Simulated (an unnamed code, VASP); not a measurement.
**NbH2 in VASP and in the unnamed code**

```
CELL_PARAMETERS angstrom
0.00000 2.23851 2.23851
2.23851 0.00000 2.23851
2.23851 2.23851 0.00000
ATOMIC_POSITIONS crystal
Nb 0.00000 0.00000 0.00000
H 0.25000 0.25000 0.25000
H 0.75000 0.75000 0.75000
```

Alike in both runs: task single point; functional PBEsol; k mesh 16 × 16 × 16; occupations gaussian, width 0.15 eV; no spin polarisation.

```csv
,VASP,unnamed code
version,VASP 6.6.1,unnamed code
potentials or method,"VASP PAW PBE potentials, release 64 (Nb_sv, H)","scalar-relativistic, plane waves, PAW"
plane-wave cutoff (eV),520,520
valence electrons in the cell,15,15
```

```csv
,VASP,unnamed code,unnamed code less VASP
gap on the k mesh at the Fermi level (eV),none,none,-
pressure (GPa),5.0,5.5,+0.49
```

VASP's potentials were made for PBE, not for PBEsol. A gap of «none» marks a metal or a gap that the smearing closes. With one functional, cell and mesh, what is left measures potentials, basis and numerics.

Time and hardware:

|  | VASP | unnamed code |
| --- | --- | --- |
| wall time | not given | 5.5 s |
| run on | 1 core | 1 thread |
| processor | Intel Xeon 6975P-C (Granite Rapids) | Arm Neoverse N1 |
| launch command | `mpirun -np 1 vasp_std > vasp.out` | `dft run input.yaml --threads 1 --pin off --max-ram 2048MiB --backend cpu --events-out ev --progress --plain --runs-dir out` |

Each run was timed once on a host shared with other jobs, which can slow it. A time includes anything else that the run computed. The unnamed code was a development build. These times show the scale of the cost.
